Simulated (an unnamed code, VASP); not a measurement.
# One calculation of Si5PdW2, two programs

```
CELL_PARAMETERS angstrom
3.34126 -5.38755 0.00000
3.34126 5.38755 0.00000
0.00000 0.00000 3.19924
ATOMIC_POSITIONS crystal
Si 0.91743 0.65244 0.00000
Si 0.34756 0.08257 0.00000
Si 0.65244 0.91743 0.00000
Si 0.08257 0.34756 0.00000
Si 0.50000 0.50000 0.00000
Pd 0.00000 0.00000 0.50000
W 0.73273 0.26727 0.50000
W 0.26727 0.73273 0.50000
```

Alike in both runs: task single point; functional PBE; k mesh 4 × 4 × 6; occupations gaussian, width 0.1 eV; collinear spin.

```csv
,VASP,unnamed code
version,VASP 6.6.1,unnamed code
potentials or method,"VASP PAW PBE potentials, release 64 (Si, Pd, W_sv)","scalar-relativistic, plane waves, PAW"
plane-wave cutoff (eV),500,420
valence electrons in the cell,58,66
```

```csv
,VASP,unnamed code,unnamed code less VASP
gap on the k mesh at the Fermi level (eV),none,none,-
pressure (GPa),-0.2,-0.2,-0.07
"traceless stress, the component that is largest in VASP (GPa)",-0.88,-0.93,-0.052
rms of the force components (eV/Å),0.072,0.072,-0.0006
net moment per atom (μB),0.00,0.00,0.000
```

Atom by atom the forces differ by 0.004 eV/Å (rms over components). A gap of «none» marks a metal or a gap that the smearing closes. With one functional, cell and mesh, what is left measures potentials, basis and numerics. VASP's potentials hold 58 valence electrons a cell and the unnamed code's 66, so a difference there can come from the potentials and not from the codes. The unnamed code's warnings: seeded moment not kept.

Spin-orbit coupling is off throughout.

How long it took:

- unnamed code: 33 s of wall time on 1 thread of an Intel Xeon at 2.7 GHz, started by `dft run input.yaml --threads 1 --pin off --max-ram 2560MiB --backend cpu --events-out ev --progress --plain --runs-dir out`.

Each run was timed once on a host shared with other jobs, which can slow it. A run may also have computed things that aren't shown. The unnamed code was a development build.
